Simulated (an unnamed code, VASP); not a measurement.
## One calculation of Co3Sn2, two programs

```xyz
5
Lattice="3.6309 0.0000 0.0000 -1.8155 3.1445 0.0000 0.0000 0.0000 8.2182" Properties=species:S:1:pos:R:3 pbc="T T T"
Co    0.0000    0.0000    5.2709
Co    0.0000    0.0000    2.9473
Co    1.8155    1.0482    0.0000
Sn    1.8155    1.0482    4.1091
Sn    0.0000    2.0963    0.0000
```

Alike in both runs: functional PBEsol; k mesh 1 × 1 × 1; occupations gaussian, width 0.1 eV; collinear spin.

The unnamed code relaxed the structure, and its values are those at the end. VASP's run is a single point on that final structure, the one shown.

|  | VASP | unnamed code |
| --- | --- | --- |
| version | VASP 6.6.1 | unnamed code |
| potentials or method | VASP PAW PBE potentials, release 64 (Co, Sn_d) | scalar-relativistic, plane waves, PAW |
| plane-wave cutoff (eV) | 520 | 420 |
| valence electrons in the cell | 55 | 79 |

|  | VASP | unnamed code | unnamed code less VASP |
| --- | --- | --- | --- |
| pressure (GPa) | 0.4 | 0.0 | -0.36 |
| rms of the force components (eV/Å) | 0.021 | 0.000 | -0.0207 |
| net moment per atom (μB) | 0.20 | 0.20 | 0.000 |
| size of the moment on the site where the two differ most (μB) | 0.07 | 0.03 | -0.042 |

VASP's potentials were made for PBE, not for PBEsol. Site moments also hang on the region over which each program counts them. With one functional, cell and mesh, what is left measures potentials, basis and numerics. VASP's potentials hold 55 valence electrons a cell and the unnamed code's 79, so a difference there can come from the potentials and not from the codes.

The k mesh is coarse, so the values compare programs but aren't converged.

Run times:

- unnamed code: 87 s of wall time on 1 thread of an Intel Xeon at 2.5 GHz (Skylake/Cascade Lake), started by `dft run input.yaml --threads 1 --pin off --max-ram 2560MiB --backend cpu --events-out ev --progress --plain --runs-dir out`.

Each run was timed once on a host shared with other jobs, which can slow it. The unnamed code's time covers its whole relaxation, of 26 steps. The unnamed code was a development build. These times show the scale of the cost.
